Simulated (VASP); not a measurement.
# In2Hg2IBr3 (P4/mmm) in VASP: a series of runs

Runs on In2Hg2IBr3. Level: PBE. Tasks: single point.

Everything below comes from runs of VASP 6.6.1. Logs are shortened: lines on timing, memory, paths and dates and some standing lists are left out, and cuts for length are marked.

### Step 1. The cell of the first run

The structure is tetragonal, space group P4/mmm (No. 123). The conventional cell has a = 6.674 Å, b = 6.674 Å, c = 8.340 Å, α = 90.00°, β = 90.00°, γ = 90.00°. Within 4.4 Å of In (site symmetry mmm) lie 2 I at 3.34 Å and 2 Br at 4.17 Å and 4 Hg at 4.40 Å. Within 3.6 Å of Hg (site symmetry 4mm) lie 1 Hg at 2.62 Å and 1 I at 2.86 Å and 4 Br at 3.58 Å. Within 3.8 Å of I (site symmetry 4/mmm) lie 2 Hg at 2.86 Å and 4 In at 3.34 Å. Br (site symmetry mmm) has 2 Br at 3.34 Å and 4 Hg at 3.58 Å and 2 In at 4.17 Å within 4.4 Å. Br (site symmetry 4/mmm) has 4 Br at 3.34 Å within 4.4 Å.

The cell was generated, and may not be a known phase.

### Step 2. Single point, PBE

Input file INCAR:

```
SYSTEM = In2Hg2IBr3
ALGO     = Normal         ! electronic algorithm
EDIFF    = 1E-6           ! SCF threshold, eV
ENCUT    = 500            ! plane-wave cutoff, eV
GGA      = PE             ! functional
GGA_COMPAT= .False.      
ISIF     = 2              ! what is computed and relaxed
ISMEAR   = 0              ! smearing method
LASPH    = .True.         ! aspherical terms in the spheres
LCHARG   = .False.        ! write CHGCAR
LREAL    = .False.        ! projectors in reciprocal space
LWAVE    = .False.        ! write WAVECAR
NBANDS   = 49             ! bands
NELM     = 120            ! most SCF steps
PREC     = Accurate       ! precision mode
SIGMA    = 0.15           ! smearing width, eV
```

Input file KPOINTS:

```
k-points
0
Gamma
  3 3 2
  0 0 0
```

Input file POSCAR:

```
In2Hg2IBr3
1.0
    6.6744934991      0.0000000000      0.0000000000
    0.0000000000      6.6744934991      0.0000000000
    0.0000000000      0.0000000000      8.3399759060
In Hg I Br
2 2 1 3
Direct
    0.0000000000      0.5000000000      0.5000000000
    0.5000000000      0.0000000000      0.5000000000
    0.5000000000      0.5000000000      0.8429945881
    0.5000000000      0.5000000000      0.1570054119
    0.5000000000      0.5000000000      0.5000000000
    0.0000000000      0.5000000000      0.0000000000
    0.5000000000      0.0000000000      0.0000000000
    0.0000000000      0.0000000000      0.0000000000
```

Potentials or basis: VASP PAW PBE potentials, release 64 (In_d, Hg, I, Br).

On the command line:

```sh
$ cat potpaw_PBE.64/In_d/POTCAR potpaw_PBE.64/Hg/POTCAR potpaw_PBE.64/I/POTCAR potpaw_PBE.64/Br/POTCAR > POTCAR
$ mpirun -np 1 vasp_std > vasp.out
```

OUTCAR:

```text
SYSTEM = In2Hg2IBr3
   EDIFF = 1E-6
   ENCUT = 500
   GGA = PE
   ISIF = 2
   ISMEAR = 0
   LASPH = .True.
   LREAL = .False.
   NELM = 120
   PREC = Accurate

 ion  position               nearest neighbor table
   1  0.000  0.500  0.500-   5 3.34   5 3.34
   2  0.500  0.000  0.500-   5 3.34   5 3.34
   3  0.500  0.500  0.843-   4 2.62   5 2.86
   4  0.500  0.500  0.157-   3 2.62   5 2.86
   5  0.500  0.500  0.500-   3 2.86   4 2.86   1 3.34   2 3.34   2 3.34   1 3.34
   6  0.000  0.500  0.000-
   7  0.500  0.000  0.000-
   8  0.000  0.000  0.000-

  LATTYP: Found a simple tetragonal cell.
 ALAT       =     6.6744934991
 C/A-ratio  =     1.2495294073

  Lattice vectors:

 A1 = (   6.6744934991,   0.0000000000,   0.0000000000)
 A2 = (   0.0000000000,   6.6744934991,   0.0000000000)
 A3 = (   0.0000000000,   0.0000000000,   8.3399759060)

Analysis of symmetry for initial positions (statically):
=====================================================================
 Subroutine PRICEL returns:
 Original cell was already a primitive cell.

 Routine SETGRP: Setting up the symmetry group for a
 simple tetragonal supercell.

 Subroutine GETGRP returns: Found 16 space group operations
 (whereof 16 operations were pure point group operations)
 out of a pool of 16 trial point group operations.

The static configuration has the point symmetry D_4h.

Analysis of symmetry for dynamics (positions and initial velocities):
=====================================================================
 Subroutine PRICEL returns:
 Original cell was already a primitive cell.

 Routine SETGRP: Setting up the symmetry group for a
 simple tetragonal supercell.

 Subroutine GETGRP returns: Found 16 space group operations
 (whereof 16 operations were pure point group operations)
 out of a pool of 16 trial point group operations.

The dynamic configuration has the point symmetry D_4h.

 Subroutine INISYM returns: Found 16 space group operations
 (whereof 16 operations are pure point group operations),
 and found     1 'primitive' translations

----------------------------------------------------------------------------------------

                                     Primitive cell

[... 78 lines left out ...]
   LNONCOLLINEAR =      F non collinear calculations
   LSORBIT =      F    spin-orbit coupling
   LASPH  =      T    aspherical Exc in radial PAW
   ENCUT  =  500.0 eV  36.75 Ry    6.06 a.u.  12.17 12.17 15.21*2*pi/ulx,y,z
   NELM   =    120;   NELMIN=  2; NELMDL= -5     # of ELM steps
   EDIFF  = 0.1E-05   stopping-criterion for ELM
   LREAL  =      F    real-space projection
[... 7 lines left out ...]
   TEBEG  =    0.0;   TEEND  =   0.0 temperature during run
   PSTRESS=    0.0 pullay stress
   NELECT =      78.0000    total number of electrons
   NUPDOWN=      -1.0000    fix difference up-down
   EMIN   =  10.00;   EMAX   =-10.00  energy-range for DOS
   EFERMI =   0.00;   METHOD = LEGACY
   ISMEAR =     0;   SIGMA  =   0.15  broadening in eV -4-tet -1-fermi 0-gaus
   EFERMI_NEDOS =   21; number of points for ismear=-14 and -15
   IALGO  =     38    algorithm
   IMIX   =      4    mixing-type and parameters
     AMIX     =   0.40;   BMIX     =  1.00
     AMIX_MAG =   1.60;   BMIX_MAG =  1.00
  volume/ion in A,a.u.               =      46.44       313.41
  Fermi-wavevector in a.u.,A,eV,Ry     =   0.972984  1.838674 12.880618  0.946699
  Thomas-Fermi vector in A             =   2.103327
   LORBIT       =      0    0 simple, 1 ext, 2 COOP (PROOUT), +10 PAW based schemes
   GGA     = PE    functional components
   LHFCALC =     F    Hartree Fock is set to
   AEXX    =    0.0000 exact exchange contribution
   IVDW    =     0    specifies the selected vdW correction
   LEPSILON=     F    determine dielectric tensor
   LRPA    =     F    only Hartree local field effects (RPA)
 non-spin polarized calculation
 Gauss-broadening in eV      SIGMA  =   0.15
  energy-cutoff  :      500.00
  volume of cell :      371.54
 maximum number of plane-waves:      9450
 NGX is ok and might be reduce to    50

 number of electron      78.0000021 magnetization

 Free energy of the ion-electron system (eV)
  ---------------------------------------------------
  ext. energy  EPLUGINS =         0.00000000
  ---------------------------------------------------
  free energy    TOTEN  =       -11.71248583 eV

  energy without entropy =      -11.67809081  energy(sigma->0) =      -11.69528832

 E-fermi :   0.5791     XC(G=0):  -7.0340

 val. band max:        0.1760772573   @ k =   0.0000   0.0000   0.5000
 cond. band min:       0.5839615164   @ k =   0.3333   0.3333   0.0000
 fundamental gap:      0.4078842591
 Fermi energy:         0.5791205057

 k-point     1 :       0.0000    0.0000    0.0000
  band No.  band energies     occupation
      1     -14.9414      2.00000
      2     -14.8698      2.00000
      3     -14.8678      2.00000
      4     -14.8678      2.00000
      5     -14.8670      2.00000
      6     -14.8657      2.00000
[... 301 lines left out ...]
     48       4.5473      0.00000
     49       5.8171      0.00000

------------------------ aborting loop because EDIFF is reached ----------------------------------------

  FORCE on cell =-STRESS in cart. coord.  units (eV):
  Direction    XX          YY          ZZ          XY          YZ          ZX
  --------------------------------------------------------------------------------------
  -------------------------------------------------------------------------------------
  Total        0.0052209      0.0052209      0.2331586      0.0000000      0.0000000     -0.0000000
  in kB        0.0225140      0.0225140      1.0054502      0.0000000      0.0000000     -0.0000000
  external PRESSURE =       0.3501594 kB  Pullay stress =       0.0000000 kB

 VOLUME and BASIS-vectors are now :
 -----------------------------------------------------------------------------
  energy-cutoff  :      500.00
  volume of cell :      371.54
      direct lattice vectors                 reciprocal lattice vectors
     6.674493499  0.000000000  0.000000000     0.149824103  0.000000000  0.000000000
     0.000000000  6.674493499  0.000000000     0.000000000  0.149824103  0.000000000
     0.000000000  0.000000000  8.339975906     0.000000000  0.000000000  0.119904423

 POSITION                                       TOTAL-FORCE (eV/Angst)
 -----------------------------------------------------------------------------------
      0.00000      3.33725      4.16999        -0.000000      0.000000     -0.000000
      3.33725      0.00000      4.16999        -0.000000      0.000000     -0.000000
      3.33725      3.33725      7.03055        -0.000000     -0.000000     -0.082198
      3.33725      3.33725      1.30942         0.000000     -0.000000      0.082198
      3.33725      3.33725      4.16999        -0.000000      0.000000     -0.000000
      0.00000      3.33725      0.00000        -0.000000      0.000000     -0.000000
      3.33725      0.00000      0.00000        -0.000000      0.000000     -0.000000
      0.00000      0.00000      0.00000        -0.000000      0.000000     -0.000000
 -----------------------------------------------------------------------------------
    total drift:                                0.000000      0.000000      0.000000

  FREE ENERGIE OF THE ION-ELECTRON SYSTEM (eV)
  ---------------------------------------------------
  free  energy   TOTEN  =       -11.7124858324 eV

  energy  without entropy=      -11.6780908107  energy(sigma->0) =      -11.69528832
```

Wall time 3.7 min (1 thread of Intel Xeon (Emerald Rapids), shared host); peak memory 0.47 GiB.

What came out:

- Free energy: -11.7125 eV
- Pressure: 0.0 GPa
- Largest force: 0.082 eV/Å
- Band gap on the k mesh: zero (bands 39 and 40 overlap by 0.85 eV)

Forces on the atoms (eV/Å):
```
In   0.000  0.000  0.000
In   0.000  0.000  0.000
Hg   0.000  0.000 -0.082
Hg   0.000  0.000  0.082
I    0.000  0.000  0.000
Br   0.000  0.000  0.000
Br   0.000  0.000  0.000
Br   0.000  0.000  0.000
```

Stress tensor (GPa, compression positive):
```
0.00 0.00 0.00
0.00 0.00 0.00
0.00 0.00 0.10
```

Levels at points of the mesh, in eV from the Fermi level:
| k point | band 36 | band 37 | band 38 | band 39 | band 40 | band 41 |
| --- | --- | --- | --- | --- | --- | --- |
| (0.00, 0.00, 0.00) | -1.65 | -1.02 | 0.38 | 0.38 | 1.39 | 1.39 |
| (0.00, 0.00, 0.50) | -1.45 | -1.24 | -0.40 | 0.38 | 0.38 | 1.34 |

Caveat: the k points lie up to 0.38 Å⁻¹ apart, too coarse for converged energies and pressures of a metal; spin-orbit coupling is left out, which moves the levels of the heavy elements.

### Step 3. Single point, PBE

This run uses another cell than the first one, of 41.59 Å³/atom.

Input file INCAR:

```
SYSTEM = In2Hg2IBr3
PREC = Accurate ; ENCUT = 500
EDIFF = 1E-6 ; ISMEAR = 0
SIGMA = 0.15 ; LREAL = .FALSE.
LASPH = .TRUE. ; NELM = 120
ALGO = Normal ; ISIF = 2
LWAVE = .FALSE. ; LCHARG = .FALSE.
GGA = PE ; NBANDS = 49
GGA_COMPAT = .FALSE.
```

Input file KPOINTS:

```
regular mesh
0
G
  3 3 1
  0 0 0
```

Input file POSCAR:

```
In2Hg2IBr3
1.0
    4.8994226908      0.0000000000      0.0000000000
    0.0000000000      4.8994226908      0.0000000000
    0.0000000000      0.0000000000     13.8611663520
In Hg I Br
2 2 1 3
Direct
    0.5000000000      0.5000000000      0.7035407453
    0.5000000000      0.5000000000      0.2964592547
    0.0000000000      0.0000000000      0.9071157419
    0.0000000000      0.0000000000      0.0928842581
    0.5000000000      0.5000000000      0.0000000000
    0.0000000000      0.0000000000      0.2785257592
    0.0000000000      0.0000000000      0.7214742408
    0.5000000000      0.5000000000      0.5000000000
```

Potentials or basis: VASP PAW PBE potentials, release 64 (In_d, Hg, I, Br).

On the command line:

```sh
$ cat potpaw_PBE.64/In_d/POTCAR potpaw_PBE.64/Hg/POTCAR potpaw_PBE.64/I/POTCAR potpaw_PBE.64/Br/POTCAR > POTCAR
$ mpirun -np 1 vasp_std > vasp.out
```

It took 88 s on 1 thread of Intel Xeon 8481C, shared host; peak memory 0.4 GiB.

The run converged. Its results:

```
Free energy            : -15.1298 eV
Pressure               : 0.5 GPa
Largest force          : 0.060 eV/Å
Band gap on the k mesh : 1.30 eV
```

Forces in eV/Å, atoms in the order of the input:
```
In   0.000  0.000 -0.012
In   0.000  0.000  0.012
Hg   0.000  0.000  0.002
Hg   0.000  0.000 -0.002
I    0.000  0.000  0.000
Br   0.000  0.000  0.060
Br   0.000  0.000 -0.060
Br   0.000  0.000  0.000
```

Stress tensor (GPa, compression positive):
```
0.29 0.00 0.00
0.00 0.29 0.00
0.00 0.00 0.83
```

Levels at points of the mesh, in eV from the valence-band top:
| k point | band 37 | band 38 | band 39 | band 40 | band 41 | band 42 |
| --- | --- | --- | --- | --- | --- | --- |
| (0.00, 0.00, 0.00) | -0.98 | -0.98 | -0.65 | 1.83 | 3.12 | 4.40 |

Caveat: the k points lie up to 0.45 Å⁻¹ apart; spin-orbit coupling is left out, which moves the levels of the heavy elements.

The gap in the log of VASP goes by the Fermi energy; the results here count the filled bands.